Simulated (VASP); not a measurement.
# VN2 (I4/mcm) in VASP: a series of runs

Runs on VN2. Level: PBEsol. Tasks: single point, relaxation of shape and atoms at fixed volume.

Everything below comes from runs of VASP 6.6.1. Logs are shortened: lines on timing, memory, paths and dates and some standing lists are left out, and cuts for length are marked.

## (1) The cell of the first run

Symmetry: I4/mcm, No. 140, tetragonal system. Conventional cell: a = 4.385 Å, b = 4.385 Å, c = 5.099 Å, α = 90.00°, β = 90.00°, γ = 90.00°. V (site symmetry 422) has 16 N at 2.18 to 3.01 Å and 6 V at 2.55 to 3.10 Å within 3.2 Å. Within 1.8 Å of N (site symmetry m2m) lie 1 N at 1.38 Å.

## (2) Single point, PBEsol (8.17 Å³/atom)

INCAR reads:

```
PREC     = Accurate       # precision mode
ENCUT    = 520            # plane-wave cutoff, eV
EDIFF    = 1E-6           # SCF threshold, eV
ISMEAR   = 0              # smearing method
SIGMA    = 0.1            # smearing width, eV
LREAL    = False          # projectors in reciprocal space
LASPH    = True           # aspherical terms in the spheres
NELM     = 80             # most SCF steps
ALGO     = Normal         # electronic algorithm
ISIF     = 2              # what is computed and relaxed
LWAVE    = False          # write WAVECAR
LCHARG   = False          # write CHGCAR
GGA      = PS             # functional
NBANDS   = 32             # bands
```

KPOINTS reads:

```
regular mesh
0
Gamma
  12 12 12
```

POSCAR reads:

```
VN2
1.0
   -2.1925263848      2.1925263848      2.5497351119
    2.1925263848     -2.1925263848      2.5497351119
    2.1925263848      2.1925263848     -2.5497351119
V N
2 4
Direct
    0.2500000000      0.2500000000      0.0000000000
    0.7500000000      0.7500000000      0.0000000000
    0.1115473431      0.6115473431      0.7230946861
    0.6115473431      0.8884526569      0.5000000000
    0.8884526569      0.3884526569      0.2769053139
    0.3884526569      0.1115473431      0.5000000000
```

Potentials or basis: VASP PAW PBE potentials, release 64 (V_sv, N).

Run with:

```
$ cat potpaw_PBE.64/V_sv/POTCAR potpaw_PBE.64/N/POTCAR > POTCAR
$ mpirun -np 1 vasp_std > vasp.out
```

OUTCAR:

```text
PREC = Accurate
   ENCUT = 520
   EDIFF = 1E-6
   ISMEAR = 0
   LREAL = False
   LASPH = True
   NELM = 80
   ISIF = 2
   GGA = PS

 ion  position               nearest neighbor table
   1  0.250  0.250  0.000-   5 2.18   3 2.18   6 2.18   6 2.18   4 2.18   4 2.18   3 2.18   5 2.18
                             2 2.55   2 2.55
   2  0.750  0.750  0.000-   5 2.18   3 2.18   4 2.18   4 2.18   6 2.18   6 2.18   5 2.18   3 2.18
                             1 2.55   1 2.55
   3  0.112  0.612  0.723-   5 1.38   1 2.18   2 2.18   2 2.18   1 2.18
   4  0.612  0.888  0.500-   6 1.38   2 2.18   1 2.18   2 2.18   1 2.18
   5  0.888  0.388  0.277-   3 1.38   2 2.18   1 2.18   2 2.18   1 2.18
   6  0.388  0.112  0.500-   4 1.38   1 2.18   2 2.18   1 2.18   2 2.18

  LATTYP: Found a body centered tetragonal cell.
 ALAT       =     4.3850527696
 C/A-ratio  =     1.1629210620

  Lattice vectors:

 A1 = (  -2.1925263848,   2.1925263848,   2.5497351119)
 A2 = (   2.1925263848,  -2.1925263848,   2.5497351119)
 A3 = (   2.1925263848,   2.1925263848,  -2.5497351119)

Analysis of symmetry for initial positions (statically):
=====================================================================
 Subroutine PRICEL returns:
 Original cell was already a primitive cell.

 Routine SETGRP: Setting up the symmetry group for a
 body centered tetragonal supercell.

 Subroutine GETGRP returns: Found 16 space group operations
 (whereof  8 operations were pure point group operations)
 out of a pool of 16 trial point group operations.

The static configuration has the point symmetry C_4h.
 The point group associated with its full space group is D_4h.

Analysis of symmetry for dynamics (positions and initial velocities):
=====================================================================
 Subroutine PRICEL returns:
 Original cell was already a primitive cell.

 Routine SETGRP: Setting up the symmetry group for a
 body centered tetragonal supercell.

 Subroutine GETGRP returns: Found 16 space group operations
 (whereof  8 operations were pure point group operations)
 out of a pool of 16 trial point group operations.

The dynamic configuration has the point symmetry C_4h.
 The point group associated with its full space group is D_4h.

 Subroutine INISYM returns: Found 16 space group operations
 (whereof  8 operations are pure point group operations),
 and found     1 'primitive' translations

----------------------------------------------------------------------------------------

                                     Primitive cell

  volume of cell :      49.0281

  direct lattice vectors                    reciprocal lattice vectors
    -2.192526385  2.192526385  2.549735112     0.000000000  0.228047427  0.196098802
     2.192526385 -2.192526385  2.549735112     0.228047427  0.000000000  0.196098802
     2.192526385  2.192526385 -2.549735112     0.228047427  0.228047427  0.000000000

  length of vectors
     4.014410671  4.014410671  4.014410671     0.300766303  0.300766303  0.322507764

  position of ions in fractional coordinates (direct lattice)
     0.250000000  0.250000000  0.000000000
     0.750000000  0.750000000  0.000000000
     0.111547343  0.611547343  0.723094686
     0.611547343  0.888452657  0.500000000
     0.888452657  0.388452657  0.276905314
     0.388452657  0.111547343  0.500000000

  ion indices of the primitive-cell ions
   primitive index   ion index
                 1           1
                 2           2
                 3           3
                 4           4
                 5           5
                 6           6

----------------------------------------------------------------------------------------

 KPOINTS: regular mesh

Automatic generation of k-mesh.
 Grid dimensions read from file:
 generate k-points for:   12   12   12

 Generating k-lattice:

  Cartesian coordinates                     Fractional coordinates (reciprocal lattice)
     0.000000000  0.019003952  0.016341567     0.083333333  0.000000000 -0.000000000
     0.019003952  0.000000000  0.016341567     0.000000000  0.083333333 -0.000000000
     0.019003952  0.019003952  0.000000000     0.000000000  0.000000000  0.083333333

  Length of vectors
     0.025063859  0.025063859  0.026875647

  Shift w.r.t. Gamma in fractional coordinates (k-lattice)
     0.000000000  0.000000000  0.000000000

 Subroutine IBZKPT returns following result:
 ===========================================

 Found    163 irreducible k-points:

 Following reciprocal coordinates:
            Coordinates               Weight
  0.000000  0.000000  0.000000      1.000000
  0.083333  0.000000  0.000000      8.000000
  0.166667  0.000000  0.000000      8.000000
  0.250000 -0.000000  0.000000      8.000000
  0.333333 -0.000000  0.000000      8.000000
  0.416667  0.000000 -0.000000      8.000000
[... 16 lines left out ...]
  0.500000  0.166667  0.000000     16.000000
 -0.416667  0.166667  0.000000     16.000000
 [... further k-points ...]
   k-points           NKPTS =    163   k-points in BZ     NKDIM =    163   number of bands    NBANDS=     32
   number of dos      NEDOS =    301   number of ions     NIONS =      6
   total plane-waves  NPLWV =  27000
   dimension x,y,z NGX =    30 NGY =   30 NGZ =   30
   dimension x,y,z NGXF=    60 NGYF=   60 NGZF=   60
   ions per type =               2   4
   NGX,Y,Z   is equivalent  to a cutoff of  12.42, 12.42, 12.42 a.u.
   NGXF,Y,Z  is equivalent  to a cutoff of  24.85, 24.85, 24.85 a.u.
 SYSTEM =  unknown system
   PREC   = accura    normal or accurate (medium, high low for compatibility)
   ISTART =      0    job   : 0-new  1-cont  2-samecut
   ICHARG =      2    charge: 1-file 2-atom 10-const
   ISPIN  =      1    spin polarized calculation?
   LNONCOLLINEAR =      F non collinear calculations
   LSORBIT =      F    spin-orbit coupling
   LASPH  =      T    aspherical Exc in radial PAW
   ENCUT  =  520.0 eV  38.22 Ry    6.18 a.u.   7.46  7.46  7.46*2*pi/ulx,y,z
   NELM   =     80;   NELMIN=  2; NELMDL= -5     # of ELM steps
   EDIFF  = 0.1E-05   stopping-criterion for ELM
   LREAL  =      F    real-space projection
[... 7 lines left out ...]
   TEBEG  =    0.0;   TEEND  =   0.0 temperature during run
   PSTRESS=    0.0 pullay stress
   NELECT =      46.0000    total number of electrons
   NUPDOWN=      -1.0000    fix difference up-down
   EMIN   =  10.00;   EMAX   =-10.00  energy-range for DOS
   EFERMI =   0.00;   METHOD = LEGACY
   ISMEAR =     0;   SIGMA  =   0.10  broadening in eV -4-tet -1-fermi 0-gaus
   EFERMI_NEDOS =   21; number of points for ismear=-14 and -15
   IALGO  =     38    algorithm
   IMIX   =      4    mixing-type and parameters
     AMIX     =   0.40;   BMIX     =  1.00
     AMIX_MAG =   1.60;   BMIX_MAG =  1.00
  volume/ion in A,a.u.               =       8.17        55.14
  Fermi-wavevector in a.u.,A,eV,Ry     =   1.602677  3.028619 34.947543  2.568572
  Thomas-Fermi vector in A             =   2.699460
   LORBIT       =      0    0 simple, 1 ext, 2 COOP (PROOUT), +10 PAW based schemes
   GGA     = PS    functional components
   LHFCALC =     F    Hartree Fock is set to
   AEXX    =    0.0000 exact exchange contribution
   IVDW    =     0    specifies the selected vdW correction
   LEPSILON=     F    determine dielectric tensor
   LRPA    =     F    only Hartree local field effects (RPA)
 non-spin polarized calculation
 Gauss-broadening in eV      SIGMA  =   0.10
  energy-cutoff  :      520.00
  volume of cell :       49.03
 maximum number of plane-waves:      1347
 NGX is ok and might be reduce to    30
   NGX = 15   NGY = 15   NGZ = 15

 number of electron      46.0000006 magnetization

 Free energy of the ion-electron system (eV)
  ---------------------------------------------------
  ext. energy  EPLUGINS =         0.00000000
  ---------------------------------------------------
  free energy    TOTEN  =       -56.61289331 eV

  energy without entropy =      -56.59833458  energy(sigma->0) =      -56.60561395

 E-fermi :  10.4024     XC(G=0): -13.5169

 val. band max:       10.4019837657   @ k =   0.5000   0.5000   0.4167
 cond. band min:      10.4071966830   @ k =  -0.1667   0.5000   0.1667
 fundamental gap:      0.0052129173
 Fermi energy:        10.4023655568

 k-point     1 :       0.0000    0.0000    0.0000
  band No.  band energies     occupation
      1     -54.9096      2.00000
      2     -54.7835      2.00000
      3     -29.0322      2.00000
      4     -28.8651      2.00000
      5     -28.8651      2.00000
      6     -28.8545      2.00000
[... 24 lines left out ...]
     31      12.4086      0.00000
     32      14.6556      0.00000

 k-point     2 :       0.0833    0.0000    0.0000
  band No.  band energies     occupation
      1     -54.9074      2.00000
      2     -54.7856      2.00000
      3     -29.0212      2.00000
      4     -28.8655      2.00000
      5     -28.8653      2.00000
      6     -28.8555      2.00000
[... 24 lines left out ...]
     31      12.5260      0.00000
     32      14.5488      0.00000

 k-point     3 :       0.1667    0.0000    0.0000
  band No.  band energies     occupation
      1     -54.9010      2.00000
      2     -54.7918      2.00000
      3     -28.9887      2.00000
      4     -28.8667      2.00000
      5     -28.8659      2.00000
      6     -28.8583      2.00000
[... 24 lines left out ...]
     31      12.8089      0.00000
     32      14.2464      0.00000

 k-point     4 :       0.2500   -0.0000    0.0000
  band No.  band energies     occupation
      1     -54.8909      2.00000
      2     -54.8017      2.00000
      3     -28.9366      2.00000
      4     -28.8680      2.00000
      5     -28.8666      2.00000
      6     -28.8621      2.00000
[... 24 lines left out ...]
     31      12.9915      0.00000
     32      13.8172      0.00000

 k-point     5 :       0.3333   -0.0000    0.0000
  band No.  band energies     occupation
      1     -54.8777      2.00000
      2     -54.8147      2.00000
      3     -28.8754      2.00000
      4     -28.8670      2.00000
      5     -28.8659      2.00000
      6     -28.8628      2.00000
[... 584 lines left out ...]
     31      13.0182      0.00000
     32      13.7102      0.00000

 k-point    22 :       0.4167    0.1667   -0.0000
  band No.  band energies     occupation
      1     -54.8571      2.00000
      2     -54.8349      2.00000
      3     -28.9322      2.00000
      4     -28.8776      2.00000
      5     -28.8585      2.00000
      6     -28.8088      2.00000
[... 24 lines left out ...]
     31      12.9844      0.00000
     32      13.8230      0.00000

 k-point    23 :       0.5000    0.1667    0.0000
  band No.  band energies     occupation
      1     -54.8721      2.00000
      2     -54.8198      2.00000
      3     -28.9344      2.00000
      4     -28.8837      2.00000
      5     -28.8728      2.00000
      6     -28.8557      2.00000
[... 24 lines left out ...]
     31      13.0766      0.00000
     32      13.8690      0.00000

 k-point    24 :      -0.4167    0.1667    0.0000
  band No.  band energies     occupation
      1     -54.8854      2.00000
      2     -54.8066      2.00000
      3     -28.9488      2.00000
      4     -28.9309      2.00000
      5     -28.8755      2.00000
      6     -28.8531      2.00000
[... 24 lines left out ...]
     31      13.2099      0.00000
     32      13.8215      0.00000

 [... further k-points ...]
[... 5 lines left out ...]
  --------------------------------------------------------------------------------------
  -------------------------------------------------------------------------------------
  Total       -7.7352792     -7.7352792     -7.8487771      0.0000000     -0.0000000      0.0000000
  in kB     -252.7795088   -252.7795088   -256.4884806      0.0000000     -0.0000000      0.0000000
  external PRESSURE =    -254.0158327 kB  Pullay stress =       0.0000000 kB

 VOLUME and BASIS-vectors are now :
 -----------------------------------------------------------------------------
  energy-cutoff  :      520.00
  volume of cell :       49.03
      direct lattice vectors                 reciprocal lattice vectors
    -2.192526385  2.192526385  2.549735112     0.000000000  0.228047427  0.196098802
     2.192526385 -2.192526385  2.549735112     0.228047427  0.000000000  0.196098802
     2.192526385  2.192526385 -2.549735112     0.228047427  0.228047427  0.000000000

 POSITION                                       TOTAL-FORCE (eV/Angst)
 -----------------------------------------------------------------------------------
      0.00000      0.00000      1.27487         0.000000     -0.000000     -0.000000
      0.00000      0.00000      3.82460         0.000000     -0.000000     -0.000000
      2.68167      0.48914      0.00000         0.063885      0.063885     -0.000000
      1.70339      0.48914      2.54974        -0.063885      0.063885     -0.000000
     -0.48914      1.70339      2.54974        -0.063885     -0.063885      0.000000
      0.48914      1.70339      0.00000         0.063885     -0.063885      0.000000
 -----------------------------------------------------------------------------------
    total drift:                                0.000000     -0.000000      0.000000

  FREE ENERGIE OF THE ION-ELECTRON SYSTEM (eV)
  ---------------------------------------------------
  free  energy   TOTEN  =       -56.6128933124 eV

  energy  without entropy=      -56.5983345808  energy(sigma->0) =      -56.60561395
```

Run time: 1.9 min. Hardware: 1 thread of Intel Xeon 6975P-C (Granite Rapids), shared host; peak memory 0.31 GiB.

Results:

```yaml
Free_energy: -56.6129 eV
Pressure: -25.4 GPa
Largest_force: 0.090 eV/Å
Band_gap_on_the_k_mesh: zero (bands 23 and 24 overlap by 0.28 eV)
```

Forces in eV/Å, atoms in the order of the input:
```
V    0.000  0.000  0.000
V    0.000  0.000  0.000
N    0.064  0.064  0.000
N   -0.064  0.064  0.000
N   -0.064 -0.064  0.000
N    0.064 -0.064  0.000
```

Caveat: the cell stands under tension; the PAW data sets were made with another functional, which shifts forces and pressure a little; the run has no spin polarisation. With open d or f shells a metallic result of PBEsol can be an artefact of self-interaction; +U or a hybrid may open a gap.

(Continued in part 2 of 2.)
